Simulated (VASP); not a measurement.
# RbCl (Fm-3m) in VASP: settings compared

Aim: see how the results for RbCl move with the level of theory and the settings. Levels: r2SCAN, PBE. Tasks: single point.

Everything below comes from runs of VASP 6.6.1. Logs are shortened: lines on timing, memory, paths and dates and some standing lists are left out, and cuts for length are marked.

## 1. The cell of the first run

The structure is cubic, space group Fm-3m (No. 225). Conventional cell: a = 6.611 Å, b = 6.611 Å, c = 6.611 Å, α = 90.00°, β = 90.00°, γ = 90.00°. Within 4.3 Å of Rb (site symmetry m-3m) lie 6 Cl at 3.31 Å. Cl (site symmetry m-3m) has 6 Rb at 3.31 Å within 4.3 Å.

## 2. Single point, r2SCAN

Input file POSCAR:

```
RbCl
1.0
    0.0000000000      3.3057264139      3.3057264139
    3.3057264139      0.0000000000      3.3057264139
    3.3057264139      3.3057264139      0.0000000000
Rb Cl
1 1
Direct
    0.0000000000      0.0000000000      0.0000000000
    0.5000000000      0.5000000000      0.5000000000
```

Input file INCAR.step1:

```
PREC     = Accurate       # precision mode
ENCUT    = 550            # plane-wave cutoff, eV
ISMEAR   = 0              # smearing method
SIGMA    = 0.01           # smearing width, eV
LREAL    = F              # projectors in reciprocal space
LASPH    = T              # aspherical terms in the spheres
NELM     = 120            # most SCF steps
NBANDS   = 15             # bands
GGA      = PE             # functional
ALGO     = Normal         # electronic algorithm
EDIFF    = 1E-5           # SCF threshold, eV
LWAVE    = T              # write WAVECAR
LCHARG   = F              # write CHGCAR
GGA_COMPAT= F
```

Input file INCAR.step2:

```
PREC     = Accurate       # precision mode
ENCUT    = 550            # plane-wave cutoff, eV
EDIFF    = 1E-6           # SCF threshold, eV
ISMEAR   = 0              # smearing method
SIGMA    = 0.01           # smearing width, eV
LREAL    = F              # projectors in reciprocal space
LASPH    = T              # aspherical terms in the spheres
NELM     = 120            # most SCF steps
ALGO     = Normal         # electronic algorithm
ISIF     = 2              # what is computed and relaxed
LWAVE    = F              # write WAVECAR
LCHARG   = F              # write CHGCAR
METAGGA  = R2SCAN         # meta-GGA
LMIXTAU  = T            
NBANDS   = 15             # bands
ISTART   = 1            
GGA_COMPAT= F
```

Input file KPOINTS:

```
regular mesh
0
Gamma
  6 6 6
```

Potentials or basis: VASP PAW PBE potentials, release 64 (Rb_sv, Cl).

The run is started by

```bash
cat potpaw_PBE.64/Rb_sv/POTCAR potpaw_PBE.64/Cl/POTCAR > POTCAR
cp INCAR.step1 INCAR
mpirun -np 1 vasp_std > vasp.out
cp INCAR.step2 INCAR
mpirun -np 1 vasp_std > vasp.out
```

OUTCAR:

```text
PREC = Accurate
   ENCUT = 550
   EDIFF = 1E-6
   ISMEAR = 0
   LREAL = F
   LASPH = T
   NELM = 120
   ISIF = 2
   METAGGA = R2SCAN
   ISTART = 1

 ion  position               nearest neighbor table
   1  0.000  0.000  0.000-   2 3.31   2 3.31   2 3.31   2 3.31   2 3.31   2 3.31
   2  0.500  0.500  0.500-   1 3.31   1 3.31   1 3.31   1 3.31   1 3.31   1 3.31

  LATTYP: Found a face centered cubic cell.
 ALAT       =     6.6114528278

  Lattice vectors:

 A1 = (   0.0000000000,   3.3057264139,   3.3057264139)
 A2 = (   3.3057264139,   0.0000000000,   3.3057264139)
 A3 = (   3.3057264139,   3.3057264139,   0.0000000000)

Analysis of symmetry for initial positions (statically):
=====================================================================
 Subroutine PRICEL returns:
 Original cell was already a primitive cell.

 Routine SETGRP: Setting up the symmetry group for a
 face centered cubic supercell.

 Subroutine GETGRP returns: Found 48 space group operations
 (whereof 48 operations were pure point group operations)
 out of a pool of 48 trial point group operations.

The static configuration has the point symmetry O_h .

Analysis of symmetry for dynamics (positions and initial velocities):
=====================================================================
 Subroutine PRICEL returns:
 Original cell was already a primitive cell.

 Routine SETGRP: Setting up the symmetry group for a
 face centered cubic supercell.

 Subroutine GETGRP returns: Found 48 space group operations
 (whereof 48 operations were pure point group operations)
 out of a pool of 48 trial point group operations.

The dynamic configuration has the point symmetry O_h .

 Subroutine INISYM returns: Found 48 space group operations
 (whereof 48 operations are pure point group operations),
 and found     1 'primitive' translations

----------------------------------------------------------------------------------------

                                     Primitive cell

  volume of cell :      72.2488

  direct lattice vectors                    reciprocal lattice vectors
     0.000000000  3.305726414  3.305726414    -0.151252686  0.151252686  0.151252686
     3.305726414  0.000000000  3.305726414     0.151252686 -0.151252686  0.151252686
     3.305726414  3.305726414  0.000000000     0.151252686  0.151252686 -0.151252686

  length of vectors
     4.675003128  4.675003128  4.675003128     0.261977337  0.261977337  0.261977337

  position of ions in fractional coordinates (direct lattice)
[... 80 lines left out ...]
   PSTRESS=    0.0 pullay stress
   NELECT =      16.0000    total number of electrons
   NUPDOWN=      -1.0000    fix difference up-down
   EMIN   =  10.00;   EMAX   =-10.00  energy-range for DOS
   EFERMI =   0.00;   METHOD = LEGACY
   ISMEAR =     0;   SIGMA  =   0.01  broadening in eV -4-tet -1-fermi 0-gaus
   EFERMI_NEDOS =   21; number of points for ismear=-14 and -15
   IALGO  =     38    algorithm
   IMIX   =      4    mixing-type and parameters
     AMIX     =   0.40;   BMIX     =  1.00
     AMIX_MAG =   1.60;   BMIX_MAG =  1.00
  volume/ion in A,a.u.               =      36.12       243.78
  Fermi-wavevector in a.u.,A,eV,Ry     =   0.990462  1.871702 13.347525  0.981015
  Thomas-Fermi vector in A             =   2.122134
   LORBIT       =      0    0 simple, 1 ext, 2 COOP (PROOUT), +10 PAW based schemes
   METAGGA = R2SCAN    functional components
   LHFCALC =     F    Hartree Fock is set to
   AEXX    =    0.0000 exact exchange contribution
   IVDW    =     0    specifies the selected vdW correction
   LEPSILON=     F    determine dielectric tensor
   LRPA    =     F    only Hartree local field effects (RPA)
 non-spin polarized calculation
 Gauss-broadening in eV      SIGMA  =   0.01
  energy-cutoff  :      550.00
  volume of cell :       72.25
 maximum number of plane-waves:      2138
   NGX = 17   NGY = 17   NGZ = 17

 number of electron      16.0000002 magnetization

 Free energy of the ion-electron system (eV)
  ---------------------------------------------------
  ext. energy  EPLUGINS =         0.00000000
  ---------------------------------------------------
  free energy    TOTEN  =       -24.38564090 eV

  energy without entropy =      -24.38564090  energy(sigma->0) =      -24.38564090

 E-fermi :  -2.3014     XC(G=0):  -7.7187

 val. band max:       -2.3471350586   @ k =   0.0000   0.0000   0.0000
 cond. band min:       3.2098275046   @ k =   0.0000   0.0000   0.0000
 fundamental gap:      5.5569625632
 Fermi energy:        -2.3014165797

 k-point     1 :       0.0000    0.0000    0.0000
  band No.  band energies     occupation
      1     -27.0181      2.00000
      2     -14.8812      2.00000
      3     -10.5210      2.00000
      4     -10.5210      2.00000
      5     -10.5210      2.00000
      6      -2.3471      2.00000
      7      -2.3471      2.00000
      8      -2.3471      2.00000
      9       3.2098      0.00000
     10       6.2592      0.00000
     11       6.2592      0.00000
     12       6.2592      0.00000
     13       7.4219      0.00000
     14       7.4219      0.00000
[... 257 lines left out ...]
      2     -14.8577      2.00000
      3     -10.7275      2.00000
      4     -10.6535      2.00000
      5     -10.5363      2.00000
      6      -2.6898      2.00000
      7      -2.6363      2.00000
      8      -2.5269      2.00000
      9       5.0275      0.00000
     10       6.6801      0.00000
     11       7.2517      0.00000
     12       8.3494      0.00000
     13       9.3560      0.00000
     14      10.1492      0.00000
     15      10.6085      0.00000

------------------------ aborting loop because EDIFF is reached ----------------------------------------

  FORCE on cell =-STRESS in cart. coord.  units (eV):
  Direction    XX          YY          ZZ          XY          YZ          ZX
  --------------------------------------------------------------------------------------
  -------------------------------------------------------------------------------------
  Total        0.0151224      0.0151224      0.0151224      0.0000000      0.0000000      0.0000000
  in kB        0.3353513      0.3353513      0.3353513      0.0000000      0.0000000      0.0000000
  external PRESSURE =       0.3353513 kB  Pullay stress =       0.0000000 kB

 VOLUME and BASIS-vectors are now :
 -----------------------------------------------------------------------------
  energy-cutoff  :      550.00
  volume of cell :       72.25
      direct lattice vectors                 reciprocal lattice vectors
     0.000000000  3.305726414  3.305726414    -0.151252686  0.151252686  0.151252686
     3.305726414  0.000000000  3.305726414     0.151252686 -0.151252686  0.151252686
     3.305726414  3.305726414  0.000000000     0.151252686  0.151252686 -0.151252686

 POSITION                                       TOTAL-FORCE (eV/Angst)
 -----------------------------------------------------------------------------------
      0.00000      0.00000      0.00000         0.000000      0.000000      0.000000
      3.30573      3.30573      3.30573        -0.000000     -0.000000     -0.000000
 -----------------------------------------------------------------------------------
    total drift:                                0.000000      0.000000      0.000000

  FREE ENERGIE OF THE ION-ELECTRON SYSTEM (eV)
  ---------------------------------------------------
  free  energy   TOTEN  =       -24.3856409004 eV

  energy  without entropy=      -24.3856409004  energy(sigma->0) =      -24.38564090
```

Wall time 82 s (1 thread of Intel Xeon 8259CL, shared host); peak memory 0.21 GiB.

What came out:

```
Free energy            : -24.3856 eV
Pressure               : 0.0 GPa
Band gap on the k mesh : 5.56 eV
```

Levels at points of the mesh, in eV from the valence-band top:
| k point | band 5 | band 6 | band 7 | band 8 | band 9 | band 10 | band 11 | band 12 |
| --- | --- | --- | --- | --- | --- | --- | --- | --- |
| (0.00, 0.00, 0.00) | -8.17 | 0.00 | 0.00 | 0.00 | 5.56 | 8.61 | 8.61 | 8.61 |
| (0.50, 0.00, 0.00) | -8.15 | -0.83 | -0.32 | -0.32 | 8.18 | 8.49 | 10.86 | 10.86 |
| (0.50, 0.50, 0.00) | -8.27 | -0.33 | -0.10 | -0.10 | 6.67 | 8.85 | 10.14 | 10.92 |

Caveat: the PAW data sets were made with another functional, which shifts forces and pressure a little. r2SCAN opens gaps a little over a GGA but as a rule still falls short of measured ones.

## 3. Single point, PBE, non-collinear spin, zero start, spin-orbit coupling

Input file INCAR:

```
SYSTEM = RbCl
  PREC = Accurate
  ENCUT = 500
  EDIFF = 1E-6
  ISMEAR = 0
  SIGMA = 0.01
  LREAL = .FALSE.
  LASPH = .TRUE.
  NELM = 200
  ALGO = Normal
  ISIF = 2
  LWAVE = .FALSE.
  LCHARG = .FALSE.
  MAGMOM = 0 0 0 0 0 0
  LORBIT = 11
  LSORBIT = .TRUE.
  GGA_COMPAT = .FALSE.
  LORBMOM = .TRUE.
  GGA = PE
  NBANDS = 28
```

Input file KPOINTS:

```
regular mesh
0
G
  4 4 4
  0 0 0
```

POSCAR is that of step 2.

Potentials or basis: VASP PAW PBE potentials, release 64 (Rb_sv, Cl).

The run is started by

```bash
cat potpaw_PBE.64/Rb_sv/POTCAR potpaw_PBE.64/Cl/POTCAR > POTCAR
mpirun -np 1 vasp_ncl > vasp.out
```

OUTCAR:

```text
SYSTEM = RbCl
   PREC = Accurate
   ENCUT = 500
   EDIFF = 1E-6
   ISMEAR = 0
   LREAL = .FALSE.
   LASPH = .TRUE.
   NELM = 200
   ISIF = 2
   LORBIT = 11
   LSORBIT = .TRUE.
   GGA = PE

 ion  position               nearest neighbor table
   1  0.000  0.000  0.000-   2 3.31   2 3.31   2 3.31   2 3.31   2 3.31   2 3.31
   2  0.500  0.500  0.500-   1 3.31   1 3.31   1 3.31   1 3.31   1 3.31   1 3.31

  LATTYP: Found a face centered cubic cell.
 ALAT       =     6.6114528278

  Lattice vectors:

 A1 = (   0.0000000000,   3.3057264139,   3.3057264139)
 A2 = (   3.3057264139,   0.0000000000,   3.3057264139)
 A3 = (   3.3057264139,   3.3057264139,   0.0000000000)

Analysis of symmetry for initial positions (statically):
=====================================================================
 Subroutine PRICEL returns:
 Original cell was already a primitive cell.

 Routine SETGRP: Setting up the symmetry group for a
 face centered cubic supercell.

 Subroutine GETGRP returns: Found 48 space group operations
 (whereof 48 operations were pure point group operations)
 out of a pool of 48 trial point group operations.

The static configuration has the point symmetry O_h .

Analysis of symmetry for dynamics (positions and initial velocities):
=====================================================================
 Subroutine PRICEL returns:
 Original cell was already a primitive cell.

 Routine SETGRP: Setting up the symmetry group for a
 face centered cubic supercell.

 Subroutine GETGRP returns: Found 48 space group operations
 (whereof 48 operations were pure point group operations)
 out of a pool of 48 trial point group operations.

The dynamic configuration has the point symmetry O_h .

Analysis of structural, dynamic, and magnetic symmetry:
=====================================================================
 Subroutine PRICEL returns:
 Original cell was already a primitive cell.

 Routine SETGRP: Setting up the symmetry group for a
 face centered cubic supercell.

 Subroutine GETGRP returns: Found 48 space group operations
 (whereof 48 operations were pure point group operations)
 out of a pool of 48 trial point group operations.

The overall configuration has the point symmetry O_h .

 Subroutine INISYM returns: Found 48 space group operations
 (whereof 48 operations are pure point group operations),
 and found     1 'primitive' translations

----------------------------------------------------------------------------------------

                                     Primitive cell

  volume of cell :      72.2488

  direct lattice vectors                    reciprocal lattice vectors
     0.000000000  3.305726414  3.305726414    -0.151252686  0.151252686  0.151252686
     3.305726414  0.000000000  3.305726414     0.151252686 -0.151252686  0.151252686
     3.305726414  3.305726414  0.000000000     0.151252686  0.151252686 -0.151252686

  length of vectors
     4.675003128  4.675003128  4.675003128     0.261977337  0.261977337  0.261977337

[... 371 lines left out ...]

  FORCE on cell =-STRESS in cart. coord.  units (eV):
  Direction    XX          YY          ZZ          XY          YZ          ZX
  --------------------------------------------------------------------------------------
  -------------------------------------------------------------------------------------
  Total        0.2778809      0.2778809      0.2778809      0.0000000     -0.0000000      0.0000000
  in kB        6.1622393      6.1622393      6.1622393      0.0000000     -0.0000000      0.0000000
  external PRESSURE =       6.1622393 kB  Pullay stress =       0.0000000 kB

 VOLUME and BASIS-vectors are now :
 -----------------------------------------------------------------------------
  energy-cutoff  :      500.00
  volume of cell :       72.25
      direct lattice vectors                 reciprocal lattice vectors
     0.000000000  3.305726414  3.305726414    -0.151252686  0.151252686  0.151252686
     3.305726414  0.000000000  3.305726414     0.151252686 -0.151252686  0.151252686
     3.305726414  3.305726414  0.000000000     0.151252686  0.151252686 -0.151252686

 POSITION                                       TOTAL-FORCE (eV/Angst)
 -----------------------------------------------------------------------------------
      0.00000      0.00000      0.00000        -0.000000     -0.000000     -0.000000
      3.30573      3.30573      3.30573         0.000000      0.000000      0.000000
 -----------------------------------------------------------------------------------
    total drift:                                0.000000      0.000000      0.000000

  FREE ENERGIE OF THE ION-ELECTRON SYSTEM (eV)
  ---------------------------------------------------
  free  energy   TOTEN  =        -6.6974414288 eV

  energy  without entropy=       -6.6974414288  energy(sigma->0) =       -6.69744143

 orbital moment (x)

 # of ion     p       d       tot
 ----------------------------------------
  1         0.000  -0.000   0.000
  2         0.000   0.000   0.000
 ----------------------------------------
            0.000  -0.000   0.000

 orbital moment (y)

 # of ion     p       d       tot
 ----------------------------------------
  1         0.000   0.000   0.000
  2         0.000   0.000   0.000
 ----------------------------------------
            0.000   0.000   0.000

 orbital moment (z)

 # of ion     p       d       tot
 ----------------------------------------
  1         0.000   0.000   0.000
  2         0.000   0.000   0.000
 ----------------------------------------
            0.000   0.000   0.000

 Spin-Orbit-Coupling matrix elements

 Ion:    1  E_soc:     -0.0523508
 l=   1
     0.0000000    -0.0087220    -0.0087220
    -0.0087220     0.0000000    -0.0087220
    -0.0087220    -0.0087220     0.0000000
 l=   2
     0.0000000     0.0000001     0.0000000     0.0000001    -0.0000033
     0.0000001     0.0000000    -0.0000025     0.0000001    -0.0000008
     0.0000000    -0.0000025     0.0000000    -0.0000025     0.0000000
     0.0000001     0.0000001    -0.0000025     0.0000000    -0.0000008
    -0.0000033    -0.0000008     0.0000000    -0.0000008     0.0000000
 l=   3
     0.0000000     0.0000000     0.0000000     0.0000000     0.0000000     0.0000000     0.0000000
     0.0000000     0.0000000     0.0000000     0.0000000     0.0000000     0.0000000     0.0000000
     0.0000000     0.0000000     0.0000000     0.0000000     0.0000000     0.0000000     0.0000000
     0.0000000     0.0000000     0.0000000     0.0000000     0.0000000     0.0000000     0.0000000
     0.0000000     0.0000000     0.0000000     0.0000000     0.0000000     0.0000000     0.0000000
     0.0000000     0.0000000     0.0000000     0.0000000     0.0000000     0.0000000     0.0000000
     0.0000000     0.0000000     0.0000000     0.0000000     0.0000000     0.0000000     0.0000000

 Ion:    2  E_soc:     -0.0029962
 l=   1
     0.0000000    -0.0004994    -0.0004994
    -0.0004994     0.0000000    -0.0004994
    -0.0004994    -0.0004994     0.0000000
 l=   2
     0.0000000     0.0000000     0.0000000     0.0000000     0.0000000
     0.0000000     0.0000000     0.0000000     0.0000000     0.0000000
     0.0000000     0.0000000     0.0000000     0.0000000     0.0000000
     0.0000000     0.0000000     0.0000000     0.0000000     0.0000000
     0.0000000     0.0000000     0.0000000     0.0000000     0.0000000
 l=   3
     0.0000000     0.0000000     0.0000000     0.0000000     0.0000000     0.0000000     0.0000000
     0.0000000     0.0000000     0.0000000     0.0000000     0.0000000     0.0000000     0.0000000
     0.0000000     0.0000000     0.0000000     0.0000000     0.0000000     0.0000000     0.0000000
     0.0000000     0.0000000     0.0000000     0.0000000     0.0000000     0.0000000     0.0000000
     0.0000000     0.0000000     0.0000000     0.0000000     0.0000000     0.0000000     0.0000000
     0.0000000     0.0000000     0.0000000     0.0000000     0.0000000     0.0000000     0.0000000
     0.0000000     0.0000000     0.0000000     0.0000000     0.0000000     0.0000000     0.0000000

 total charge

# of ion       s       p       d       tot
------------------------------------------
    1        1.939   5.353   0.022   7.315
    2        1.589   3.564   0.000   5.152
--------------------------------------------------
tot          3.528   8.917   0.022  12.467

 magnetization (x)

# of ion       s       p       d       tot
------------------------------------------
    1        0.000   0.000  -0.000   0.000
    2       -0.000   0.000   0.000   0.000
--------------------------------------------------
tot          0.000   0.000  -0.000   0.000

 magnetization (y)

# of ion       s       p       d       tot
------------------------------------------
    1        0.000   0.000  -0.000   0.000
    2        0.000  -0.000   0.000  -0.000
--------------------------------------------------
tot          0.000  -0.000  -0.000   0.000

 magnetization (z)

# of ion       s       p       d       tot
------------------------------------------
    1        0.000   0.000   0.000   0.000
    2       -0.000  -0.000   0.000  -0.000
--------------------------------------------------
tot         -0.000  -0.000   0.000  -0.000
```

Run time: 77 s. Hardware: 1 thread of Intel Xeon 8259CL, shared host; peak memory 0.38 GiB.

Results:

```yaml
Free_energy: -6.6974 eV
Pressure: 0.6 GPa
Net_moment: 0.00 μB per cell
Valence_electrons_inside_the_program's_atomic_spheres: Rb 7.32; Cl 5.15
```

Moments on the atoms (μB; x, y, z):
```
Rb  0.00 0.00 0.00
Cl  0.00 0.00 0.00
```

Caveat: the k points lie up to 0.41 Å⁻¹ apart.
